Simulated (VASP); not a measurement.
# WS2 in VASP: single point with PBEsol+D3(BJ)

Aim: the single point of WS2 with PBEsol+D3(BJ).

Everything below comes from runs of VASP 6.6.1. Logs are shortened: lines on timing, memory, paths and dates and some standing lists are left out, and cuts for length are marked.

### 1 The cell of the first run

The cell holds a sheet with vacuum, 3 atoms: a = 3.124 Å, b = 3.124 Å, c = 30.080 Å, α = 90.00°, β = 90.00°, γ = 120.00°.

### 2 Single point, PBEsol+D3(BJ)

INCAR reads:

```
PREC = Accurate ; ENCUT = 400
EDIFF = 1E-6 ; ISMEAR = 0
SIGMA = 0.03 ; LREAL = F
LASPH = T ; NELM = 120
ALGO = Normal ; ISIF = 2
LWAVE = F ; LCHARG = F
LDIPOL = T ; IDIPOL = 3
DIPOL = 0.5 0.5 0.285 ; GGA = PS
IVDW = 12 ; NBANDS = 20
GGA_COMPAT = F ; NELMDL = -8
```

KPOINTS reads:

```
Automatic mesh
0
Gamma
  12 12 1
```

POSCAR reads:

```
WS2
1.0
    3.1238471606      0.0000000000      0.0000000000
   -1.5619235803      2.7053309986      0.0000000000
    0.0000000000      0.0000000000     30.0800000023
S W
2 1
Direct
    0.6666666667      0.3333333333      0.2326289532
    0.6666666667      0.3333333333      0.3371848765
    0.3333333333      0.6666666667      0.2849069149
```

Potentials or basis: VASP PAW PBE potentials, release 64 (S, W_sv).

On the command line:

```
$ cat potpaw_PBE.64/S/POTCAR potpaw_PBE.64/W_sv/POTCAR > POTCAR
$ mpirun -np 1 vasp_std > vasp.out
```

OUTCAR:

```text
PREC = Accurate
   ENCUT = 400
   EDIFF = 1E-6
   ISMEAR = 0
   LREAL = F
   LASPH = T
   NELM = 120
   ISIF = 2
   GGA = PS
   IVDW = 12
   NELMDL = -8
 IVDW          = 12

 ion  position               nearest neighbor table
   1  0.667  0.333  0.233-   3 2.39   3 2.39   3 2.39
   2  0.667  0.333  0.337-   3 2.39   3 2.39   3 2.39
   3  0.333  0.667  0.285-   2 2.39   2 2.39   2 2.39   1 2.39   1 2.39   1 2.39

  LATTYP: Found a hexagonal cell.
 ALAT       =     3.1238471606
 C/A-ratio  =     9.6291522779

  Lattice vectors:

 A1 = (   3.1238471606,   0.0000000000,   0.0000000000)
 A2 = (  -1.5619235803,   2.7053309986,   0.0000000000)
 A3 = (   0.0000000000,   0.0000000000,  30.0800000023)

Analysis of symmetry for initial positions (statically):
=====================================================================
 Subroutine PRICEL returns:
 Original cell was already a primitive cell.

 Routine SETGRP: Setting up the symmetry group for a
 hexagonal supercell.

 Subroutine GETGRP returns: Found 12 space group operations
 (whereof  6 operations were pure point group operations)
 out of a pool of 24 trial point group operations.

The static configuration has the point symmetry C_3v.
 The point group associated with its full space group is D_3h.

Analysis of symmetry for dynamics (positions and initial velocities):
=====================================================================
 Subroutine PRICEL returns:
 Original cell was already a primitive cell.

 Routine SETGRP: Setting up the symmetry group for a
 hexagonal supercell.

 Subroutine GETGRP returns: Found 12 space group operations
 (whereof  6 operations were pure point group operations)
 out of a pool of 24 trial point group operations.

The dynamic configuration has the point symmetry C_3v.
 The point group associated with its full space group is D_3h.

 Subroutine INISYM returns: Found 12 space group operations
 (whereof  6 operations are pure point group operations),
 and found     1 'primitive' translations

----------------------------------------------------------------------------------------

                                     Primitive cell

  volume of cell :     254.2073

  direct lattice vectors                    reciprocal lattice vectors
     3.123847161  0.000000000  0.000000000     0.320118094  0.184820268  0.000000000
    -1.561923580  2.705330999  0.000000000     0.000000000  0.369640536  0.000000000
     0.000000000  0.000000000 30.080000002     0.000000000  0.000000000  0.033244681

  length of vectors
     3.123847161  3.123847161 30.080000002     0.369640536  0.369640536  0.033244681

  position of ions in fractional coordinates (direct lattice)
     0.666666667  0.333333333  0.232628953
     0.666666667  0.333333333  0.337184876
     0.333333333  0.666666667  0.284906915

  ion indices of the primitive-cell ions
   primitive index   ion index
                 1           1
                 2           2
                 3           3

----------------------------------------------------------------------------------------

 KPOINTS: Automatic mesh

Automatic generation of k-mesh.
 Grid dimensions read from file:
 generate k-points for:   12   12    1

 Generating k-lattice:

  Cartesian coordinates                     Fractional coordinates (reciprocal lattice)
     0.026676508  0.015401689  0.000000000     0.083333333  0.000000000  0.000000000
     0.000000000  0.030803378  0.000000000     0.000000000  0.083333333  0.000000000
     0.000000000  0.000000000  0.033244681     0.000000000  0.000000000  1.000000000

  Length of vectors
     0.030803378  0.030803378  0.033244681

  Shift w.r.t. Gamma in fractional coordinates (k-lattice)
     0.000000000  0.000000000  0.000000000

 Subroutine IBZKPT returns following result:
 ===========================================

 Found     19 irreducible k-points:

 Following reciprocal coordinates:
            Coordinates               Weight
  0.000000  0.000000  0.000000      1.000000
  0.083333  0.000000  0.000000      6.000000
  0.166667  0.000000  0.000000      6.000000
  0.250000  0.000000  0.000000      6.000000
  0.333333  0.000000  0.000000      6.000000
  0.416667  0.000000  0.000000      6.000000
[... 11 lines left out ...]
  0.333333  0.250000  0.000000     12.000000
  0.333333  0.333333  0.000000      2.000000
   k-points           NKPTS =     19   k-points in BZ     NKDIM =     19   number of bands    NBANDS=     20
   number of dos      NEDOS =    301   number of ions     NIONS =      3
   total plane-waves  NPLWV =  78400
   dimension x,y,z NGX =    20 NGY =   20 NGZ =  196
   dimension x,y,z NGXF=    40 NGYF=   40 NGZF=  392
   ions per type =               2   1
   NGX,Y,Z   is equivalent  to a cutoff of  10.64, 10.64, 10.83 a.u.
   NGXF,Y,Z  is equivalent  to a cutoff of  21.29, 21.29, 21.67 a.u.
 SYSTEM =  unknown system
   PREC   = accura    normal or accurate (medium, high low for compatibility)
   ISTART =      0    job   : 0-new  1-cont  2-samecut
   ICHARG =      2    charge: 1-file 2-atom 10-const
   ISPIN  =      1    spin polarized calculation?
   LNONCOLLINEAR =      F non collinear calculations
   LSORBIT =      F    spin-orbit coupling
   LASPH  =      T    aspherical Exc in radial PAW
   ENCUT  =  400.0 eV  29.40 Ry    5.42 a.u.   5.09  5.09 49.05*2*pi/ulx,y,z
   NELM   =    120;   NELMIN=  2; NELMDL= -8     # of ELM steps
   EDIFF  = 0.1E-05   stopping-criterion for ELM
   LREAL  =      F    real-space projection
   EDIFFG = 0.1E-04   stopping-criterion for IOM
   NSW    =      0    number of steps for IOM
   IBRION =     -1    ionic relax: 0-MD 1-quasi-New 2-CG
   NFREE  =      0    steps in history (QN), initial steepest desc. (CG)
   ISIF   =      2    stress and relaxation
   ISYM   =      2    0-nonsym 1-usesym 2-fastsym
   POTIM  = 0.5000    time-step for ionic-motion
   TEBEG  =    0.0;   TEEND  =   0.0 temperature during run
   PSTRESS=    0.0 pullay stress
   NELECT =      26.0000    total number of electrons
   NUPDOWN=      -1.0000    fix difference up-down
   EMIN   =  10.00;   EMAX   =-10.00  energy-range for DOS
   EFERMI =   0.00;   METHOD = LEGACY
   ISMEAR =     0;   SIGMA  =   0.03  broadening in eV -4-tet -1-fermi 0-gaus
   EFERMI_NEDOS =   21; number of points for ismear=-14 and -15
   IALGO  =     38    algorithm
   IMIX   =      4    mixing-type and parameters
     AMIX     =   0.40;   BMIX     =  1.00
     AMIX_MAG =   1.60;   BMIX_MAG =  1.00
  volume/ion in A,a.u.               =      84.74       571.83
  Fermi-wavevector in a.u.,A,eV,Ry     =   0.765602  1.446779  7.975014  0.586147
  Thomas-Fermi vector in A             =   1.865759
   LORBIT       =      0    0 simple, 1 ext, 2 COOP (PROOUT), +10 PAW based schemes
   GGA     = PS    functional components
   LHFCALC =     F    Hartree Fock is set to
   AEXX    =    0.0000 exact exchange contribution
   IVDW    =    12    specifies the selected vdW correction
   LEPSILON=     F    determine dielectric tensor
   LRPA    =     F    only Hartree local field effects (RPA)
 non-spin polarized calculation
 Gauss-broadening in eV      SIGMA  =   0.03
  energy-cutoff  :      400.00
  volume of cell :      254.21
 maximum number of plane-waves:      4653
   NGX = 11   NGY = 11   NGZ = 99

 dipolmoment           0.000000      0.000000     -0.000026 electrons x Angstroem

 number of electron      26.0000005 magnetization

 dipolmoment           0.000000      0.000000      0.000005 electrons x Angstroem

 Free energy of the ion-electron system (eV)
  ---------------------------------------------------
  ext. energy  EPLUGINS =         0.00000000
  ---------------------------------------------------
  free energy    TOTEN  =       -25.24178967 eV

  energy without entropy =      -25.24178967  energy(sigma->0) =      -25.24178967

 E-fermi :  -2.8903     XC(G=0):  -2.6364

 val. band max:       -3.0787406291   @ k =   0.3333   0.3333   0.0000
 cond. band min:      -1.0882197754   @ k =   0.1667   0.1667   0.0000
 fundamental gap:      1.9905208537
 Fermi energy:        -2.8903491595

 k-point     1 :       0.0000    0.0000    0.0000
  band No.  band energies     occupation
      1     -76.9577      2.00000
      2     -41.2547      2.00000
      3     -41.0333      2.00000
      4     -41.0333      2.00000
      5     -18.0491      2.00000
      6     -16.3553      2.00000
[... 12 lines left out ...]
     19       2.2967      0.00000
     20       2.5895      0.00000

 k-point     2 :       0.0833    0.0000    0.0000
  band No.  band energies     occupation
      1     -76.9562      2.00000
      2     -41.2496      2.00000
      3     -41.0615      2.00000
      4     -41.0398      2.00000
      5     -17.9247      2.00000
      6     -16.3086      2.00000
[... 12 lines left out ...]
     19       2.4404      0.00000
     20       2.7917      0.00000

 k-point     3 :       0.1667    0.0000    0.0000
  band No.  band energies     occupation
      1     -76.9522      2.00000
      2     -41.2356      2.00000
      3     -41.1378      2.00000
      4     -41.0575      2.00000
      5     -17.5696      2.00000
      6     -16.1758      2.00000
[... 12 lines left out ...]
     19       2.8587      0.00000
     20       3.2344      0.00000

 k-point     4 :       0.2500    0.0000    0.0000
  band No.  band energies     occupation
      1     -76.9466      2.00000
      2     -41.2405      2.00000
      3     -41.2164      2.00000
      4     -41.0816      2.00000
      5     -17.0397      2.00000
      6     -15.9797      2.00000
[... 12 lines left out ...]
     19       3.5052      0.00000
     20       3.9258      0.00000

 k-point     5 :       0.3333    0.0000    0.0000
  band No.  band energies     occupation
      1     -76.9411      2.00000
      2     -41.3415      2.00000
      3     -41.1971      2.00000
      4     -41.1055      2.00000
      5     -16.4342      2.00000
      6     -15.7626      2.00000
[... 12 lines left out ...]
     19       4.1669      0.00000
     20       4.3888      0.00000

 k-point     6 :       0.4167    0.0000    0.0000
  band No.  band energies     occupation
      1     -76.9371      2.00000
      2     -41.4143      2.00000
      3     -41.1830      2.00000
      4     -41.1230      2.00000
      5     -15.9153      2.00000
      6     -15.5864      2.00000
[... 12 lines left out ...]
     19       4.4262      0.00000
     20       4.6516      0.00000

 k-point     7 :       0.5000    0.0000    0.0000
  band No.  band energies     occupation
      1     -76.9356      2.00000
      2     -41.4408      2.00000
      3     -41.1778      2.00000
      4     -41.1294      2.00000
      5     -15.7011      2.00000
      6     -15.5174      2.00000
[... 12 lines left out ...]
     19       4.5464      0.00000
     20       4.8792      0.00000
[... 162 lines left out ...]
 k-point    15 :       0.3333    0.1667    0.0000
  band No.  band energies     occupation
      1     -76.9356      2.00000
      2     -41.3900      2.00000
      3     -41.1824      2.00000
      4     -41.1779      2.00000
      5     -15.7289      2.00000
      6     -15.4945      2.00000
[... 12 lines left out ...]
     19       5.2633      0.00000
     20       5.4591      0.00000

 k-point    16 :       0.4167    0.1667    0.0000
  band No.  band energies     occupation
      1     -76.9343      2.00000
      2     -41.4076      2.00000
      3     -41.1935      2.00000
      4     -41.1734      2.00000
      5     -15.5397      2.00000
      6     -15.4274      2.00000
[... 12 lines left out ...]
     19       5.6611      0.00000
     20       6.2226      0.00000

 k-point    17 :       0.2500    0.2500    0.0000
  band No.  band energies     occupation
      1     -76.9356      2.00000
      2     -41.3659      2.00000
      3     -41.2073      2.00000
      4     -41.1779      2.00000
      5     -15.7379      2.00000
      6     -15.4868      2.00000
[... 12 lines left out ...]
     19       5.0623      0.00000
     20       5.4923      0.00000

 k-point    18 :       0.3333    0.2500    0.0000
  band No.  band energies     occupation
      1     -76.9335      2.00000
      2     -41.3706      2.00000
      3     -41.2484      2.00000
      4     -41.1708      2.00000
      5     -15.4464      2.00000
      6     -15.3717      2.00000
[... 12 lines left out ...]
     19       4.7961      0.00000
     20       6.1258      0.00000

 k-point    19 :       0.3333    0.3333    0.0000
  band No.  band energies     occupation
      1     -76.9328      2.00000
      2     -41.3379      2.00000
      3     -41.2983      2.00000
      4     -41.1682      2.00000
      5     -15.3400      2.00000
      6     -15.3223      2.00000
[... 12 lines left out ...]
     19       4.1870      0.00000
     20       6.3030      0.00000

------------------------ aborting loop because EDIFF is reached ----------------------------------------

 vacuum level on the upper side and lower side of the slab       (xc-potential included)        -0.007        -0.007

 Edisp (eV)   -0.75641

 E8    (eV) :    -0.5100

  FORCE on cell =-STRESS in cart. coord.  units (eV):
  Direction    XX          YY          ZZ          XY          YZ          ZX
  --------------------------------------------------------------------------------------
  -------------------------------------------------------------------------------------
  Total       0.03180     0.03180     0.03602     0.00000     0.00000     0.00000
  in kB       0.20043     0.20043     0.22701     0.00000     0.00000     0.00000
  external pressure =        0.21 kB  Pullay stress =        0.00 kB

 VOLUME and BASIS-vectors are now :
 -----------------------------------------------------------------------------
  energy-cutoff  :      400.00
  volume of cell :      254.21
      direct lattice vectors                 reciprocal lattice vectors
     3.123847161  0.000000000  0.000000000     0.320118094  0.184820268  0.000000000
    -1.561923580  2.705330999  0.000000000     0.000000000  0.369640536  0.000000000
     0.000000000  0.000000000 30.080000002     0.000000000  0.000000000  0.033244681

 POSITION                                       TOTAL-FORCE (eV/Angst)
 -----------------------------------------------------------------------------------
      1.56192      0.90178      6.99748        -0.000000      0.000000     -0.020052
      1.56192      0.90178     10.14252        -0.000000      0.000000      0.020052
     -0.00000      1.80355      8.57000         0.000000      0.000000     -0.000000
 -----------------------------------------------------------------------------------
    total drift:                                0.000001     -0.000000      0.000219

  FREE ENERGIE OF THE ION-ELECTRON SYSTEM (eV)
  ---------------------------------------------------
  free  energy   TOTEN  =       -25.9981988896 eV

  energy  without entropy=      -25.9981988896  energy(sigma->0) =      -25.99819889

 vacuum level on the upper side and lower side of the slab         2.593         2.593
```

Wall time 4.1 min (1 thread of Intel Xeon 8259CL, shared host); peak memory 0.28 GiB.

Results:

- Free energy: -25.9982 eV
- Largest force: 0.020 eV/Å
- Band gap on the k mesh: 1.99 eV (least direct gap 2.04 eV)
- Dispersion energy per atom: -0.252 eV

Forces in eV/Å, atoms in the order of the input:
```
S    0.000  0.000 -0.020
S    0.000  0.000  0.020
W    0.000  0.000  0.000
```

Caveat: the PAW data sets were made with another functional, which shifts forces and pressure a little; spin-orbit coupling is left out, which moves the levels of the heavy elements.
